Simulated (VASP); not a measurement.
A run of VASP 6.6.1 is set up as follows.

The input INCAR:

```
SYSTEM = MgZn2TeSe2
PREC = Accurate
ENCUT = 600
EDIFF = 1E-7
ISMEAR = 0
SIGMA = 0.15
LREAL = .False.
LASPH = .True.
NELM = 120
ALGO = Normal
ISIF = 3
LWAVE = .False.
LCHARG = .False.
GGA = PE
IBRION = 2
NSW = 36
EDIFFG = -0.08
GGA_COMPAT = .False.
NELMIN = 4
```

KPOINTS

```
regular mesh
0
Gamma
  3 3 1
  0 0 0
```

The input POSCAR:

```
MgZn2TeSe2
1.0
    4.2478906300      0.0000000000      0.0000000000
   -2.1239453200      3.6787812000      0.0000000000
    0.0000000000      0.0000000000     10.7458786100
Mg Zn Te Se
1 2 1 2
Direct
    0.0000000000      0.0000000000      0.3795341400
    0.6666666700      0.3333333300      0.8144738300
    0.6666666700      0.3333333300      0.0748934400
    0.3333333300      0.6666666700      0.5481178700
    0.0000000000      0.0000000000      0.9061505500
    0.3333333300      0.6666666700      0.2003729000
```

Potentials or basis: VASP PAW PBE potentials, release 64 (Mg, Zn, Te, Se).

Command:

```sh
$ cat potpaw_PBE.64/Mg/POTCAR potpaw_PBE.64/Zn/POTCAR potpaw_PBE.64/Te/POTCAR potpaw_PBE.64/Se/POTCAR > POTCAR
$ mpirun -np 1 vasp_std > vasp.out
```

**Question.** What does it give for the relaxed cell?

**Answer.** a = 4.086 Å, b = 4.086 Å, c = 10.077 Å, α = 90.00°, β = 90.00°, γ = 120.00°.

**Question.** Predict the band gap on the k mesh.

**Answer.** Zero (filled and empty bands touch).

**Question.** Predict the space group after relaxing (to 0.1 Å).

**Answer.** P3m1 (No. 156).

**Question.** Estimate the relaxed volume.

**Answer.** 24.29 Å³/atom.

Stress tensor (GPa, compression positive):
```
-0.08  0.00  0.00
 0.00 -0.08  0.00
 0.00  0.00  0.52
```

Caveat: the k points lie up to 0.62 Å⁻¹ apart in the final cell; semilocal functionals underestimate gaps, and a narrow one can read as zero; spin-orbit coupling is left out, which moves the levels of the heavy elements.

Time and hardware: the PBE cell relaxation behind this (6 atoms in its input) took 4.6 min of wall time on one MPI rank of Intel Xeon 8481C. The host was shared with other jobs, which can slow a run.
